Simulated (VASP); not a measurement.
A run of VASP 6.6.1 is set up as follows.

The input INCAR:

```
SYSTEM = Be3ZnTe4
ALGO = Normal ; EDIFF = 1E-6
ENCUT = 600 ; GGA = PE
GGA_COMPAT = .False. ; ISIF = 2
ISMEAR = 0 ; LASPH = .True.
LCHARG = .False. ; LREAL = .False.
LWAVE = .False. ; NBANDS = 31
NELM = 120 ; PREC = Accurate
SIGMA = 0.2
```

File KPOINTS:

```
k-points
0
Gamma
  3 3 3
  0 0 0
```

Contents of POSCAR:

```
Be3ZnTe4
1.0
    3.8713445124      2.2351217952      3.1666261213
   -3.8713445124      2.2351217952      3.1666261213
    0.0000000000     -4.4702435938      3.1666261190
Be Zn Te
3 1 4
Direct
    0.0000000000      0.0000000000      0.5000000000
    0.5000000000      0.0000000000      0.0000000000
    0.0000000000      0.5000000000      0.0000000000
    0.5000000000      0.5000000000      0.5000000000
    0.0000000000      0.0000000000      0.0000000000
    0.5000000000      0.5000000000      0.0000000000
    0.0000000000      0.5000000000      0.5000000000
    0.5000000000      0.0000000000      0.5000000000
```

Potentials or basis: VASP PAW PBE potentials, release 64 (Be, Zn, Te).

The run is started by

```sh
$ cat potpaw_PBE.64/Be/POTCAR potpaw_PBE.64/Zn/POTCAR potpaw_PBE.64/Te/POTCAR > POTCAR
$ mpirun -np 1 vasp_std > vasp.out
```

**Question.** Estimate the pressure.

**Answer.** -0.2 GPa.

**Question.** Predict the band gap on the k mesh.

**Answer.** Zero (bands 21 and 22 overlap by 0.54 eV).

Stress tensor (GPa, compression positive):
```
-0.15  0.00  0.00
 0.00 -0.15  0.00
 0.00  0.00 -0.29
```

Caveat: the k points lie up to 0.38 Å⁻¹ apart, too coarse for converged energies and pressures of a metal; semilocal functionals underestimate gaps, and a narrow one can read as zero; spin-orbit coupling is left out, which moves the levels of the heavy elements.

The PBE single point behind this (8 atoms in its input) needed 52 s (wall time) on one MPI rank of Intel Xeon 8481C. The host was shared, so the time is rough.
